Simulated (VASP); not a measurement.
# C3N (P4/mmm) in VASP: single point with PBE

Aim: the single point of C3N with PBE.

All numbers are computed with VASP 6.6.1; they aren't measurements. Logs are shortened: lines on timing, memory, paths and dates and some standing lists are left out, and cuts for length are marked.

## (1) The cell of the first run

Symmetry: P4/mmm, No. 123, tetragonal system. The conventional cell has a = 3.373 Å, b = 3.373 Å, c = 2.391 Å, α = 90.00°, β = 90.00°, γ = 90.00°. C (site symmetry mmm) has 10 C at 2.07 to 2.39 Å and 4 N at 2.07 Å within 2.7 Å. C (site symmetry 4/mmm) has 10 C at 2.07 to 2.39 Å and 4 N at 2.38 Å within 2.7 Å. N (site symmetry 4/mmm) has 12 C at 2.07 to 2.38 Å and 2 N at 2.39 Å within 2.7 Å.

The cell was generated, and may not be a known phase.

## (2) Single point, PBE

Contents of INCAR:

```
PREC     = Accurate       # precision mode
ENCUT    = 600            # plane-wave cutoff, eV
EDIFF    = 1E-6           # SCF threshold, eV
ISMEAR   = 0              # smearing method
SIGMA    = 0.1            # smearing width, eV
LREAL    = False          # projectors in reciprocal space
LASPH    = True           # aspherical terms in the spheres
NELM     = 120            # most SCF steps
ALGO     = Normal         # electronic algorithm
ISIF     = 2              # what is computed and relaxed
LWAVE    = False          # write WAVECAR
LCHARG   = False          # write CHGCAR
GGA      = PE             # functional
NBANDS   = 16             # bands
GGA_COMPAT= False
```

Contents of KPOINTS:

```
regular mesh
0
Gamma
  6 6 6
```

Contents of POSCAR:

```
C3N
1.0
    3.3728845990      0.0000000000      0.0000000000
    0.0000000000      3.3728845990      0.0000000000
    0.0000000000      0.0000000000      2.3913397428
C N
3 1
Direct
    0.0000000000      0.5000000000      0.5000000000
    0.5000000000      0.0000000000      0.5000000000
    0.5000000000      0.5000000000      0.0000000000
    0.0000000000      0.0000000000      0.0000000000
```

Potentials or basis: VASP PAW PBE potentials, release 64 (C, N).

Started as:

```bash
cat potpaw_PBE.64/C/POTCAR potpaw_PBE.64/N/POTCAR > POTCAR
mpirun -np 1 vasp_std > vasp.out
```

OUTCAR:

```text
PREC = Accurate
   ENCUT = 600
   EDIFF = 1E-6
   ISMEAR = 0
   LREAL = False
   LASPH = True
   NELM = 120
   ISIF = 2
   GGA = PE

 ion  position               nearest neighbor table
   1  0.000  0.500  0.500-   3 2.07   3 2.07   3 2.07   3 2.07
   2  0.500  0.000  0.500-   3 2.07   3 2.07   3 2.07   3 2.07
   3  0.500  0.500  0.000-   1 2.07   2 2.07   1 2.07   2 2.07   2 2.07   2 2.07   1 2.07   1 2.07

   4  0.000  0.000  0.000-

  LATTYP: Found a simple tetragonal cell.
 ALAT       =     3.3728845990
 C/A-ratio  =     0.7089894933

  Lattice vectors:

 A1 = (   3.3728845990,   0.0000000000,   0.0000000000)
 A2 = (   0.0000000000,   3.3728845990,   0.0000000000)
 A3 = (   0.0000000000,   0.0000000000,   2.3913397428)

Analysis of symmetry for initial positions (statically):
=====================================================================
 Subroutine PRICEL returns:
 Original cell was already a primitive cell.

 Routine SETGRP: Setting up the symmetry group for a
 simple tetragonal supercell.

 Subroutine GETGRP returns: Found 16 space group operations
 (whereof 16 operations were pure point group operations)
 out of a pool of 16 trial point group operations.

The static configuration has the point symmetry D_4h.

Analysis of symmetry for dynamics (positions and initial velocities):
=====================================================================
 Subroutine PRICEL returns:
 Original cell was already a primitive cell.

 Routine SETGRP: Setting up the symmetry group for a
 simple tetragonal supercell.

 Subroutine GETGRP returns: Found 16 space group operations
 (whereof 16 operations were pure point group operations)
 out of a pool of 16 trial point group operations.

The dynamic configuration has the point symmetry D_4h.

 Subroutine INISYM returns: Found 16 space group operations
 (whereof 16 operations are pure point group operations),
 and found     1 'primitive' translations

----------------------------------------------------------------------------------------

                                     Primitive cell

  volume of cell :      27.2047

  direct lattice vectors                    reciprocal lattice vectors
     3.372884599  0.000000000  0.000000000     0.296482127  0.000000000  0.000000000
     0.000000000  3.372884599  0.000000000     0.000000000  0.296482127  0.000000000
     0.000000000  0.000000000  2.391339743     0.000000000  0.000000000  0.418175629

[... 84 lines left out ...]
   LASPH  =      T    aspherical Exc in radial PAW
   ENCUT  =  600.0 eV  44.10 Ry    6.64 a.u.   6.74  6.74  4.78*2*pi/ulx,y,z
   NELM   =    120;   NELMIN=  2; NELMDL= -5     # of ELM steps
   EDIFF  = 0.1E-05   stopping-criterion for ELM
   LREAL  =      F    real-space projection
   EDIFFG = 0.1E-04   stopping-criterion for IOM
   NSW    =      0    number of steps for IOM
   IBRION =     -1    ionic relax: 0-MD 1-quasi-New 2-CG
   NFREE  =      0    steps in history (QN), initial steepest desc. (CG)
   ISIF   =      2    stress and relaxation
   ISYM   =      2    0-nonsym 1-usesym 2-fastsym
   POTIM  = 0.5000    time-step for ionic-motion
   TEBEG  =    0.0;   TEEND  =   0.0 temperature during run
   PSTRESS=    0.0 pullay stress
   NELECT =      17.0000    total number of electrons
   NUPDOWN=      -1.0000    fix difference up-down
   EMIN   =  10.00;   EMAX   =-10.00  energy-range for DOS
   EFERMI =   0.00;   METHOD = LEGACY
   ISMEAR =     0;   SIGMA  =   0.10  broadening in eV -4-tet -1-fermi 0-gaus
   EFERMI_NEDOS =   21; number of points for ismear=-14 and -15
   IALGO  =     38    algorithm
   IMIX   =      4    mixing-type and parameters
     AMIX     =   0.40;   BMIX     =  1.00
     AMIX_MAG =   1.60;   BMIX_MAG =  1.00
  volume/ion in A,a.u.               =       6.80        45.90
  Fermi-wavevector in a.u.,A,eV,Ry     =   1.399619  2.644896 26.652893  1.958932
  Thomas-Fermi vector in A             =   2.522660
   LORBIT       =      0    0 simple, 1 ext, 2 COOP (PROOUT), +10 PAW based schemes
   GGA     = PE    functional components
   LHFCALC =     F    Hartree Fock is set to
   AEXX    =    0.0000 exact exchange contribution
   IVDW    =     0    specifies the selected vdW correction
   LEPSILON=     F    determine dielectric tensor
   LRPA    =     F    only Hartree local field effects (RPA)
 non-spin polarized calculation
 Gauss-broadening in eV      SIGMA  =   0.10
  energy-cutoff  :      600.00
  volume of cell :       27.20
 maximum number of plane-waves:       936
 NGX is ok and might be reduce to    28

 number of electron      16.9999999 magnetization

 Free energy of the ion-electron system (eV)
  ---------------------------------------------------
  ext. energy  EPLUGINS =         0.00000000
  ---------------------------------------------------
  free energy    TOTEN  =       -18.93363744 eV

  energy without entropy =      -18.93138207  energy(sigma->0) =      -18.93250976

 E-fermi :   7.9602     XC(G=0): -13.0720

 val. band max:        7.8624340307   @ k =   0.3333   0.1667   0.3333
 cond. band min:       8.0826389636   @ k =   0.5000   0.3333   0.0000
 fundamental gap:      0.2202049330
 Fermi energy:         7.9602171863

 k-point     1 :       0.0000    0.0000    0.0000
  band No.  band energies     occupation
      1     -12.1523      2.00000
      2      -3.2402      2.00000
      3      -0.8079      2.00000
      4      -0.8079      2.00000
      5      -0.4853      2.00000
      6       5.7952      2.00000
[... 433 lines left out ...]
      3      -1.1058      2.00000
      4       0.6645      2.00000
      5       2.6146      2.00000
      6       3.4344      2.00000
[... 8 lines left out ...]
     15      14.1654      0.00000
     16      14.3652      0.00000

 [... further k-points ...]
[... 5 lines left out ...]
  --------------------------------------------------------------------------------------
  -------------------------------------------------------------------------------------
  Total       -0.0350069     -0.0350069     -0.0249254      0.0000000      0.0000000      0.0000000
  in kB       -2.0616760     -2.0616760     -1.4679422      0.0000000      0.0000000      0.0000000
  external PRESSURE =      -1.8637648 kB  Pullay stress =       0.0000000 kB

 VOLUME and BASIS-vectors are now :
 -----------------------------------------------------------------------------
  energy-cutoff  :      600.00
  volume of cell :       27.20
      direct lattice vectors                 reciprocal lattice vectors
     3.372884599  0.000000000  0.000000000     0.296482127  0.000000000  0.000000000
     0.000000000  3.372884599  0.000000000     0.000000000  0.296482127  0.000000000
     0.000000000  0.000000000  2.391339743     0.000000000  0.000000000  0.418175629

 POSITION                                       TOTAL-FORCE (eV/Angst)
 -----------------------------------------------------------------------------------
      0.00000      1.68644      1.19567         0.000000      0.000000      0.000000
      1.68644      0.00000      1.19567         0.000000      0.000000      0.000000
      1.68644      1.68644      0.00000         0.000000      0.000000      0.000000
      0.00000      0.00000      0.00000         0.000000      0.000000      0.000000
 -----------------------------------------------------------------------------------
    total drift:                                0.000000      0.000000      0.000000

  FREE ENERGIE OF THE ION-ELECTRON SYSTEM (eV)
  ---------------------------------------------------
  free  energy   TOTEN  =       -18.9336374434 eV

  energy  without entropy=      -18.9313820719  energy(sigma->0) =      -18.93250976
```

OSZICAR:

```text
N       E                     dE             d eps       ncg     rms          rms(c)
DAV:   1     0.321291647164E+02    0.32129E+02   -0.88619E+03  1280   0.110E+03
DAV:   2    -0.177135997911E+02   -0.49843E+02   -0.44873E+02  1896   0.188E+02
DAV:   3    -0.190333755906E+02   -0.13198E+01   -0.13140E+01  1288   0.280E+01
DAV:   4    -0.190370056573E+02   -0.36301E-02   -0.36298E-02  1376   0.180E+00
DAV:   5    -0.190370181562E+02   -0.12499E-04   -0.12499E-04  1280   0.978E-02    0.323E+00
DAV:   6    -0.190263979572E+02    0.10620E-01   -0.81684E-01  1528   0.694E+00    0.254E+00
DAV:   7    -0.189292577591E+02    0.97140E-01   -0.21677E-01  1472   0.373E+00    0.105E+00
DAV:   8    -0.189328999207E+02   -0.36422E-02   -0.21573E-02  1280   0.113E+00    0.393E-01
DAV:   9    -0.189335869491E+02   -0.68703E-03   -0.13182E-03  1320   0.279E-01    0.654E-02
DAV:  10    -0.189336274708E+02   -0.40522E-04   -0.14494E-04  1296   0.940E-02    0.280E-02
DAV:  11    -0.189336380026E+02   -0.10532E-04   -0.16302E-05  1280   0.319E-02    0.596E-03
DAV:  12    -0.189336374434E+02    0.55923E-06   -0.11037E-06   648   0.822E-03
   1 F= -.18933637E+02 E0= -.18932510E+02  d E =-.225537E-02
```

It took 28 s on 1 thread of Intel Xeon (Emerald Rapids), shared host; peak memory 0.14 GiB.

Results:

| Item | Value |
| --- | --- |
| Free energy | -18.9336 eV |
| Pressure | -0.2 GPa |
| Band gap on the k mesh | zero (an odd number of electrons rules out a gap without spin polarisation) |

Levels at points of the mesh, in eV from the Fermi level:
```
           k point  band 5  band 6  band 7  band 8  band 9  band 10  band 11  band 12
(0.00, 0.00, 0.00)   -8.45   -2.17   -2.01   -2.01   -1.30     2.67     4.31     6.14
(0.50, 0.00, 0.00)   -6.43   -5.97   -0.58    0.77    1.26     1.85     4.07     4.11
(0.50, 0.50, 0.00)    0.48    1.20    1.20    1.51    2.92     3.01     3.05     3.05
(0.00, 0.00, 0.50)   -3.73   -3.73   -3.64   -2.86   -2.86    -2.83     1.84     1.84
(0.50, 0.00, 0.50)   -4.27   -2.57   -2.54   -2.27   -2.04    -0.64    -0.58    -0.36
(0.50, 0.50, 0.50)   -8.72   -8.58   -8.48   -8.48    2.48     2.48     4.26     4.43
```

Caveat: the k points lie up to 0.44 Å⁻¹ apart, too coarse for converged energies and pressures of a metal; an odd number of electrons without spin polarisation forces a metal; a magnetic or distorted state may lie lower.

The gap in the log of VASP goes by the Fermi energy; the results here count the filled bands.